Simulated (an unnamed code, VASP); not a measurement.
One calculation of ZrGe2Pd3, two programs

```
Zr Ge Pd
1.0
     4.22654    0.00000    0.00000
     0.00000    4.22654    0.00000
     0.00000    0.00000    6.52687
Zr Ge Pd
1 2 3
Direct
  0.50000 0.50000 0.00000
  0.50000 0.00000 0.00000
  0.00000 0.50000 0.00000
  0.00000 0.00000 0.66394
  0.00000 0.00000 0.33606
  0.00000 0.00000 0.00000
```

Alike in both runs: task relaxation of cell and atoms; functional PBE; k mesh 4 × 4 × 3; occupations gaussian, width 0.2 eV; no spin polarisation.

|  | VASP | unnamed code |
| --- | --- | --- |
| version | VASP 6.6.1 | unnamed code |
| potentials or method | VASP PAW PBE potentials, release 64 (Zr_sv, Ge_d, Pd), cutoff 600 eV | scalar-relativistic, plane waves, PAW |
| valence electrons in the cell | 70 | 94 |

```tsv
	VASP	unnamed code	unnamed code less VASP
gap on the k mesh at the Fermi level, each at its own relaxed structure (eV)	none	none	-
relaxed volume (Å³/atom)	33.72	34.07	+0.358
relaxed cell length with the largest relative difference (Å)	7.657	7.694	+0.0369
```

A gap of «none» marks a metal or a gap that the smearing closes. VASP's potentials hold 70 valence electrons a cell and the unnamed code's 94, so a difference there can come from the potentials and not from the codes.

The k mesh is coarse, so the values compare programs but aren't converged. Noted on VASP's run: the volume moved by over 15 %.

Time and hardware:

|  | VASP | unnamed code |
| --- | --- | --- |
| wall time | not given | 105 s |
| run on | 1 core | 1 thread |
| processor | Intel Xeon 6975P-C (Granite Rapids) | Intel Xeon at 2.7 GHz |
| launch command | `mpirun -np 1 vasp_std > vasp.out` | `dft run input.yaml --threads 1 --pin off --max-ram 2560MiB --backend cpu --events-out ev --progress --plain --runs-dir out` |

Each time is that of a single run on a shared host, so it is rough. The unnamed code's time covers its whole relaxation, of 9 steps. The unnamed code was a development build.
